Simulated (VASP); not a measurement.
## SbTePd: single point with PBEsol

SbTePd:

```
Pd Sb Te
1.0
     6.63295    0.00000    0.00000
     0.00000    6.63295    0.00000
     0.00000    0.00000    6.63295
Pd Sb Te
4 4 4
Direct
  0.99284 0.97532 0.99168
  0.51459 0.00361 0.49821
  0.52717 0.51625 0.00441
  0.99164 0.51318 0.51682
  0.61852 0.61691 0.60476
  0.88134 0.37742 0.12597
  0.11830 0.87189 0.38016
  0.35612 0.11647 0.86181
  0.38142 0.36842 0.38480
  0.14652 0.63316 0.88835
  0.87434 0.12524 0.60829
  0.60038 0.88273 0.13534
```

```
Program                : VASP 6.6.1
Task                   : single point
Functional             : PBEsol
Potentials or basis    : VASP PAW PBE potentials, release 64 (Pd, Sb, Te)
Cutoff                 : 400 eV
k mesh                 : 2 × 2 × 2
Occupations            : fermi-dirac, width 0.05 eV
Spin                   : no spin polarisation
Dipole correction      : no
Further INCAR settings : ALGO = Normal; EDIFF = 1e-06; NBANDS = 54
```

```json
{
  "Pressure": "-2.6 GPa",
  "Largest force": "2.019 eV/Å",
  "Band gap on the k mesh": "zero (bands 42 and 43 overlap by 1.18 eV)"
}
```

Forces on the atoms (eV/Å):
```
Pd  -0.230  1.143  0.554
Pd  -0.902 -0.435  0.528
Pd  -0.566 -0.670 -0.179
Pd   0.447 -0.323 -0.490
Sb   0.885  1.077  1.461
Sb  -0.027 -0.382  0.170
Sb   0.559 -0.402 -0.758
Sb   0.104  0.639  0.028
Te  -1.065 -0.486 -1.186
Te  -0.062 -0.645 -0.549
Te  -0.147  0.570  1.115
Te   1.002 -0.085 -0.694
```

Stress tensor (GPa, compression positive):
```
-2.51  0.00  0.07
 0.00 -1.69  1.36
 0.07  1.36 -3.50
```

Levels at points of the mesh, in eV from the Fermi level:
```csv
k point,band 40,band 41,band 42,band 43,band 44,band 45
"(0.00, 0.00, 0.00)",-1.31,-1.23,-1.18,-0.99,0.47,1.34
"(0.50, 0.00, 0.00)",-1.58,-0.59,-0.43,0.12,0.42,0.99
"(0.00, 0.50, 0.00)",-1.52,-0.54,-0.40,0.10,0.40,0.84
"(0.00, 0.00, 0.50)",-1.46,-0.54,-0.44,0.16,0.29,0.86
"(0.50, 0.50, 0.00)",-1.23,-0.03,0.05,0.14,0.36,0.46
"(0.00, 0.50, 0.50)",-1.31,-0.10,0.11,0.18,0.42,0.48
"(0.50, 0.00, 0.50)",-1.18,-0.05,0.18,0.20,0.33,0.52
"(0.50, 0.50, 0.50)",-1.37,-1.24,-1.19,-1.01,-0.88,0.87
```

Wall time 4.1 min on 1 thread of Intel Xeon 8481C, on a shared host, peak memory 0.35 GiB.

Caveat: the k points lie up to 0.47 Å⁻¹ apart, too coarse for converged energies and pressures of a metal; the PAW data sets were made with another functional, which shifts forces and pressure a little; spin-orbit coupling is left out, which moves the levels of the heavy elements.
